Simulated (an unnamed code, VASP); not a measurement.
# Two plane-wave programs on P

```
P
1.0
    -3.39340   -1.95918    2.77752
     3.39340   -1.95918    2.77752
     0.00000    3.91836    2.77752
P
8
Direct
  0.24129 0.24129 0.24129
  0.74129 0.74129 0.24129
  0.74129 0.24129 0.74129
  0.24129 0.74129 0.74129
  0.75871 0.75871 0.75871
  0.25871 0.25871 0.75871
  0.25871 0.75871 0.25871
  0.75871 0.25871 0.25871
```

Alike in both runs: task single point; functional PBEsol; dispersion D3(BJ); k mesh 12 × 12 × 12; occupations gaussian, width 0.15 eV; no spin polarisation.

|  | VASP | unnamed code |
| --- | --- | --- |
| version | VASP 6.6.1 | unnamed code |
| potentials or method | VASP PAW PBE potentials, release 64 (P) | scalar-relativistic, plane waves, PAW |
| plane-wave cutoff (eV) | 520 | 420 |
| valence electrons in the cell | 40 | 40 |

```csv
,VASP,unnamed code,unnamed code less VASP
gap on the k mesh at the Fermi level (eV),none,none,-
pressure (GPa),0.0,-0.1,-0.10
"traceless stress, the component that is largest in VASP (GPa)",-0.30,-0.32,-0.019
rms of the force components (eV/Å),0.021,0.009,-0.0122
```

VASP's potentials were made for PBE, not for PBEsol. Atom by atom the forces differ by 0.012 eV/Å (rms over components). A gap of «none» marks a metal or a gap that the smearing closes.

Cost of the runs:

|  | VASP | unnamed code |
| --- | --- | --- |
| wall time | not given | 11 s |
| run on | 1 core | 1 thread |
| processor | Intel Xeon Platinum 8488C (Sapphire Rapids) | AMD EPYC 9R45 (Zen 5) |
| launch command | `mpirun -np 1 vasp_std > vasp.out` | `dft run input.yaml --threads 1 --pin off --max-ram 2560MiB --backend cpu --events-out ev --progress --plain --runs-dir out` |

Each run was timed once on a host shared with other jobs, which can slow it. A run may also have computed things that aren't shown. The unnamed code was a development build.
